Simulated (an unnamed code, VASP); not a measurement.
# P in VASP and in the unnamed code

The input INCAR:

```
SYSTEM = P
PREC = Accurate
ENCUT = 600
EDIFF = 1E-6
ISMEAR = 0
SIGMA = 0.1
LREAL = .False.
LASPH = .True.
NELM = 60
ALGO = Normal
ISIF = 3
LWAVE = .False.
LCHARG = .False.
GGA = PE
IBRION = 2
NSW = 90
EDIFFG = -0.04
```

The input KPOINTS:

```
regular mesh
0
Gamma
  6 6 6
  0 0 0
```

POSCAR

```
P
1.0
    3.2572956256      0.0000000000      0.0000000000
   -1.6286478128      2.8209007594      0.0000000000
    0.0000000000      0.0000000000      3.0435356002
P
1
Direct
    0.0000000000      0.0000000000      0.0000000000
```

Input for the unnamed code:

```yaml
crystal:
  lattice:
    - [3.2572956256, 0.0, 0.0]
    - [-1.6286478128, 2.8209007594, 0.0]
    - [0.0, 0.0, 3.0435356002]
  atoms:
    - { symbol: P, position: [0.0, 0.0, 0.0] }
basis:
  ecutwfc: 420
kpoints:
  mp_grid: { grid: [6, 6, 6] }
hamiltonian:
  xc: pbe
scf:
  occupations: { method: gaussian, width: 0.1 }
  lower_state_search: "off"
output:
  forces: true
  stress: true
  eigenvalues: true
relax:
  adjacent_minimum: "off"
  f_tol: 0.04
  max_steps: 70
  cell: { stress_tol: 0.4 }
```

Alike in both runs: task relaxation of cell and atoms; functional PBE; k mesh 6 × 6 × 6; occupations gaussian, width 0.1 eV; no spin polarisation.

|  | VASP | unnamed code |
| --- | --- | --- |
| version | VASP 6.6.1 | unnamed code |
| potentials or method | VASP PAW PBE potentials, release 64 (P), cutoff 600 eV | scalar-relativistic, plane waves, PAW |
| valence electrons in the cell | 5 | 5 |

The unnamed code gave:

| Property | Result |
| --- | --- |
| gap on the k mesh at the Fermi level, each at its own relaxed structure (eV) | none |
| relaxed volume (Å³/atom) | 14.59 |
| relaxed length of the cell vector where the two differ most in proportion (Å) | 2.599 |

Problem. Estimate VASP's values.

Solution. gap on the k mesh at the Fermi level, each at its own relaxed structure (eV): none; relaxed volume (Å³/atom): 14.54; relaxed length of the cell vector where the two differ most in proportion (Å): 2.595.

A gap of «none» marks a metal or a gap that the smearing closes.

The k mesh is coarse, so the values compare programs but aren't converged. Noted on VASP's run: the volume moved by over 15 %.
